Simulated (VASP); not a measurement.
C: single point with PBEsol+D3(BJ)

The system is C.

```
C
1.0
     2.45801   -0.36870    0.00000
    -1.54831    2.31305    0.00000
     0.00000    0.00000    7.04066
C
4
Direct
  0.00000 0.00000 0.00250
  0.00000 0.00000 0.50250
  0.33333 0.66667 0.00250
  0.66667 0.33333 0.50250
```

This cell differs from its parent crystal: engineering shear strain xy -0.3000, normal strain along z +0.0700.

* Program: VASP 6.6.1
* Task: single point
* Functional: PBEsol
* Dispersion: D3(BJ)
* Potentials or basis: VASP PAW PBE potentials, release 64 (C)
* Cutoff: 520 eV
* k mesh: 18 × 18 × 6
* Occupations: gaussian, width 0.15 eV
* Spin: no spin polarisation
* Dipole correction: no
* Further INCAR settings: ALGO = Normal; EDIFF = 1e-06; NBANDS = 16

| Item | Value |
| --- | --- |
| Pressure | 33.9 GPa |
| Largest force | 5.712 eV/Å |
| Dispersion energy per atom | -0.088 eV |

Forces in eV/Å, atoms in the order of the input:
```
C    5.074  2.579  0.000
C   -5.074 -2.579  0.000
C   -5.093 -2.587  0.000
C    5.093  2.587  0.000
```

Stress tensor (GPa, compression positive):
```
 54.33 136.78   0.00
136.78  48.84   0.00
  0.00   0.00  -1.53
```

Wall time 9.9 min on 1 thread of Intel Xeon 8259CL, on a shared host, peak memory 0.38 GiB.

Caveat: the cell differs from its parent crystal (engineering shear strain xy -0.3000, normal strain along z +0.0700); the stress differs along the axes, from -2 to 54 GPa; the PAW data sets were made with another functional, which shifts forces and pressure a little.
